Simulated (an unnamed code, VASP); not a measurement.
# One calculation of GdN, two programs

The input POSCAR:

```
GdN
1.0
    0.0000000000      2.5193013009      2.5193013009
    2.5193013009      0.0000000000      2.5193013009
    2.5193013009      2.5193013009      0.0000000000
Gd N
1 1
Direct
    0.0000000000      0.0000000000      0.0000000000
    0.5000000000      0.5000000000      0.5000000000
```

File INCAR.step1:

```
SYSTEM = GdN
PREC = Accurate ; ENCUT = 520
ISMEAR = 0 ; SIGMA = 0.05
LREAL = .FALSE. ; LASPH = .TRUE.
NELM = 150 ; ISPIN = 2
MAGMOM = 7.63 0 ; LMAXMIX = 6
NBANDS = 22 ; GGA = PE
ALGO = Normal ; EDIFF = 1E-4
LWAVE = .TRUE. ; LCHARG = .FALSE.
```

Contents of INCAR.step2:

```
SYSTEM = GdN
PREC = Accurate ; ENCUT = 520
EDIFF = 1E-7 ; ISMEAR = 0
SIGMA = 0.05 ; LREAL = .FALSE.
LASPH = .TRUE. ; NELM = 150
ALGO = Normal ; ISIF = 2
LWAVE = .FALSE. ; LCHARG = .FALSE.
ISPIN = 2 ; MAGMOM = 7.63 0
LORBIT = 11 ; LMAXMIX = 6
METAGGA = R2SCAN ; LMIXTAU = .TRUE.
NBANDS = 22 ; ISTART = 1
```

File KPOINTS:

```
regular mesh
0
G
  12 12 12
  0 0 0
```

Input for the unnamed code:

```yaml
crystal:
  lattice:
    - [0.0, 2.5193013009, 2.5193013009]
    - [2.5193013009, 0.0, 2.5193013009]
    - [2.5193013009, 2.5193013009, 0.0]
  atoms:
    - { symbol: Gd, position: [0.0, 0.0, 0.0], spin: 7.63 }
    - { symbol: "N", position: [0.5, 0.5, 0.5] }
basis:
  ecutwfc: 500
  ecutrho_ratio: 4
kpoints:
  mp_grid: { grid: [12, 12, 12] }
hamiltonian:
  xc: r2scan
scf:
  occupations: { method: gaussian, width: 0.05 }
output:
  forces: true
  stress: true
  eigenvalues: true
  populations: true
magnetization:
  spin_polarized: true
```

Alike in both runs: task single point; functional r2SCAN; k mesh 12 × 12 × 12; occupations gaussian, width 0.05 eV; collinear spin.

|  | VASP | unnamed code |
| --- | --- | --- |
| version | VASP 6.6.1 | unnamed code |
| potentials or method | VASP PAW PBE potentials, release 64 (Gd, N) | scalar-relativistic, plane waves, PAW |
| plane-wave cutoff (eV) | 520 | 500 |
| valence electrons in the cell | 23 | 23 |

The unnamed code gave:

| Quantity | Value |
| --- | --- |
| gap on the k mesh at the Fermi level (eV) | none |
| pressure (GPa) | -5.7 |
| net moment per atom (μB) | 3.50 |
| size of the moment on the site where the two differ most (μB) | 6.94 |

Task: Which values does VASP return?

Result: gap on the k mesh at the Fermi level (eV): none; pressure (GPa): -5.7; net moment per atom (μB): 3.50; size of the moment on the site where the two differ most (μB): 6.79.

VASP's potentials were made for PBE, not for r2SCAN. Site moments also hang on the region over which each program counts them. A gap of «none» marks a metal or a gap that the smearing closes. The unnamed code's warnings: stability check not made.

Neither program's run includes spin-orbit coupling.

Run times:

- unnamed code: 11 s of wall time on 2 threads of an Intel Xeon at 2.7 GHz, started by `dft run input.yaml --threads 2 --pin off --max-ram 5120MiB --backend cpu --events-out ev --progress --plain --runs-dir out`.

Each time is that of a single run on a shared host, so it is rough. A time includes anything else that the run computed. The unnamed code was a development build. These times show the scale of the cost.
